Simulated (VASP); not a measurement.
Input of a VASP 6.6.1 run:

POSCAR

```
O
1.0
   10.0000000000      0.0000000000      0.0000000000
    0.0000000000     10.5000000000      0.0000000000
    0.0000000000      0.0000000000     11.0000000000
O
2
Direct
    0.5000000000      0.5000000000      0.4449587596
    0.5000000000      0.5000000000      0.5550412404
```

Contents of INCAR.step1:

```
PREC     = Accurate       # precision mode
ENCUT    = 520            # plane-wave cutoff, eV
EDIFF    = 1E-5           # SCF threshold, eV
ISMEAR   = 0              # smearing method
SIGMA    = 0.01           # smearing width, eV
LREAL    = False          # projectors in reciprocal space
LASPH    = True           # aspherical terms in the spheres
NELM     = 150            # most SCF steps
ALGO     = Normal         # electronic algorithm
ISIF     = 2              # what is computed and relaxed
LWAVE    = True           # write WAVECAR
LCHARG   = False          # write CHGCAR
ISPIN    = 2              # spin polarisation
MAGMOM   = 0.61 0.61      # initial moments
LORBIT   = 11             # projections on sites
NBANDS   = 17             # bands
GGA      = PE             # functional
```

INCAR.step2

```
PREC     = Accurate       # precision mode
ENCUT    = 520            # plane-wave cutoff, eV
EDIFF    = 1E-6           # SCF threshold, eV
ISMEAR   = 0              # smearing method
SIGMA    = 0.01           # smearing width, eV
LREAL    = False          # projectors in reciprocal space
LASPH    = True           # aspherical terms in the spheres
NELM     = 150            # most SCF steps
ALGO     = Normal         # electronic algorithm
ISIF     = 2              # what is computed and relaxed
LWAVE    = False          # write WAVECAR
LCHARG   = False          # write CHGCAR
ISPIN    = 2              # spin polarisation
MAGMOM   = 0.61 0.61      # initial moments
LORBIT   = 11             # projections on sites
GGA      = PE             # functional
LHFCALC  = True           # exact exchange
HFSCREEN = 0.2079         # screening, 1/A
PRECFOCK = Normal       
NBANDS   = 17             # bands
ISTART   = 1
```

The input KPOINTS:

```
regular mesh
0
Gamma
  1 1 1
```

Potentials or basis: VASP PAW PBE potentials, release 64 (O).

Run with:

```sh
$ cat potpaw_PBE.64/O/POTCAR > POTCAR
$ cp INCAR.step1 INCAR
$ mpirun -np 1 vasp_gam > vasp.out
$ cp INCAR.step2 INCAR
$ mpirun -np 1 vasp_gam > vasp.out
```

(1) What does it give for the site moments?

(2) Predict the net moment.

(3) Estimate the largest force.

(4) Predict the gap between the frontier levels.

Results:

(1) O +0.83 μB.

(2) 2.00 μB per cell.

(3) 0.085 eV/Å.

(4) 5.29 eV.

Caveat: the standard files for N, O and F lose accuracy on very short bonds; the PAW data sets were made with another functional, which shifts forces and pressure a little.

Run time: the HSE06 single point behind this (2 atoms in its input) needed 3.9 min of wall time on one MPI rank of Intel Xeon Platinum 8375C (Ice Lake). The host was shared with other jobs.
